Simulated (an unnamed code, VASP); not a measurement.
# One calculation of MoC6O6, two programs

```
Mo C O
1.0
    17.44067    0.00000    0.00000
     0.00000   17.43267    0.00000
     0.00000    0.00000   17.39653
Mo C O
1 6 6
Direct
  0.49950 0.50007 0.49953
  0.61739 0.50010 0.49957
  0.38158 0.49987 0.49974
  0.49948 0.61804 0.49937
  0.49967 0.38212 0.49958
  0.49962 0.50018 0.61773
  0.49945 0.49999 0.38132
  0.68336 0.50004 0.49968
  0.31561 0.49970 0.49995
  0.49955 0.68404 0.49925
  0.49981 0.31612 0.49958
  0.49971 0.50022 0.68386
  0.49945 0.49995 0.31518
```

Alike in both runs: functional PBE; dispersion D3(BJ); k mesh 1 × 1 × 1; occupations gaussian, width 0.005 eV; no spin polarisation.

The unnamed code relaxed the structure, and its values are those at the end. VASP's run is a single point on that final structure, the one shown.

|  | VASP | unnamed code |
| --- | --- | --- |
| version | VASP 6.6.1 | unnamed code |
| potentials or method | VASP PAW PBE potentials, release 64 (Mo_sv, C_h, O_h) | scalar-relativistic, plane waves, PAW |
| plane-wave cutoff (eV) | 1000 | 420 |
| valence electrons in the cell | 74 | 74 |

The unnamed code gave:

* gap on the k mesh at the Fermi level (eV): 3.59
* rms of the force components (eV/Å): 0.001

Problem. Estimate VASP's values.

Solution. gap on the k mesh at the Fermi level (eV): 3.59; rms of the force components (eV/Å): 0.028.

Time and hardware:

- unnamed code: 34 s of wall time on 4 threads of an Arm Neoverse V2, started by `dft run input.yaml --threads 4 --pin off --max-ram 11264MiB --backend cpu --events-out ev --progress --plain --runs-dir out`.

Each run was timed once on a shared host, so it is rough. The unnamed code's time covers its whole relaxation, of 5 steps. The unnamed code was a development build. These times show the scale of the cost.
